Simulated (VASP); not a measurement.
A run of VASP 6.6.1:

INCAR

```
  PREC = Accurate
  ENCUT = 500
  EDIFF = 1E-7
  ISMEAR = 0
  SIGMA = 0.1
  LREAL = F
  LASPH = T
  NELM = 120
  ALGO = Normal
  ISIF = 3
  LWAVE = F
  LCHARG = F
  GGA = PS
  IBRION = 2
  NSW = 70
  EDIFFG = -0.004
  PSTRESS = 3000.0
  GGA_COMPAT = F
  NELMIN = 4
```

The input KPOINTS:

```
Automatic mesh
0
Gamma
  22 22 22
```

POSCAR

```
Na
1.0
    0.0000000000      1.5234559681      1.5234559681
    1.5234559681      0.0000000000      1.5234559681
    1.5234559681      1.5234559681      0.0000000000
Na
1
Direct
    0.0000000000      0.0000000000      0.0000000000
```

Potentials or basis: VASP PAW PBE potentials, release 64 (Na_pv).

The run is started by

```sh
$ cat potpaw_PBE.64/Na_pv/POTCAR > POTCAR
$ mpirun -np 1 vasp_std > vasp.out
```

Hardware: 1 thread of Intel(R) Xeon(R) Processor (Emerald Rapids) (shared host).

**Question.** Estimate the wall time of this run.

**Answer.** It took 19 s on 1 thread of Intel(R) Xeon(R) Processor (Emerald Rapids), on a shared host, peak memory 0.12 GiB. Counts: scf iterations 25, k points 328, ion steps 3.
